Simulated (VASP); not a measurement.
## Co3O4: single point with r2SCAN

Crystal: Co3O4.

```
CELL_PARAMETERS angstrom
0.00000 4.02231 4.02231
4.02231 0.00000 4.02231
4.02231 4.02231 0.00000
ATOMIC_POSITIONS crystal
Co 0.62500 0.62500 0.62500
Co 0.12500 0.62500 0.62500
Co 0.62500 0.62500 0.12500
Co 0.62500 0.12500 0.62500
Co 0.00000 0.00000 0.00000
Co 0.25000 0.25000 0.25000
O 0.38832 0.38832 0.38832
O 0.41496 0.86168 0.86168
O 0.38832 0.38832 0.83504
O 0.86168 0.41496 0.86168
O 0.83504 0.38832 0.38832
O 0.86168 0.86168 0.86168
O 0.38832 0.83504 0.38832
O 0.86168 0.86168 0.41496
```

* Program: VASP 6.6.1
* Task: single point
* Functional: r2SCAN
* Potentials or basis: VASP PAW PBE potentials, release 64 (Co, O)
* Cutoff: 520 eV
* k mesh: 8 × 8 × 8
* Occupations: gaussian, width 0.05 eV
* Spin: no spin polarisation

| Item | Value |
| --- | --- |
| Pressure | -5.1 GPa |
| Largest force | 0.755 eV/Å |
| Band gap on the k mesh | zero (band 51 reaches 7.01 eV, above the bottom of band 52 at 6.92 eV) |

Forces on the atoms (eV/Å):
```
Co   0.000  0.000  0.000
Co   0.000  0.000  0.000
Co   0.000  0.000  0.000
Co   0.000  0.000  0.000
Co   0.000  0.000  0.000
Co   0.000  0.000  0.000
O   -0.436 -0.436 -0.436
O    0.436 -0.436 -0.436
O    0.436  0.436 -0.436
O   -0.436  0.436 -0.436
O   -0.436  0.436  0.436
O    0.436  0.436  0.436
O    0.436 -0.436  0.436
O   -0.436 -0.436  0.436
```

Levels at points of the mesh, in eV from the Fermi level:
```tsv
k point	band 49	band 50	band 51	band 52	band 53	band 54
(0.00, 0.00, 0.00)	-0.51	-0.51	-0.51	0.50	0.50	0.50
(0.50, 0.00, 0.00)	-0.15	-0.15	-0.06	0.15	0.15	0.19
(0.50, 0.50, 0.00)	-0.11	-0.11	-0.09	-0.09	0.08	0.08
```

Run time: 13 min on 1 thread of Intel(R) Xeon(R) Platinum 8559C (Emerald Rapids), on a shared host, peak memory 0.38 GiB.

Caveat: the PAW data sets were made with another functional, which shifts forces and pressure a little; the run has no spin polarisation; semilocal functionals often make such compounds metallic where correlation or magnetic order opens a gap, which also shifts bond lengths. Spin polarisation is off, so any magnetic state and its effect on volume and gap are missing.
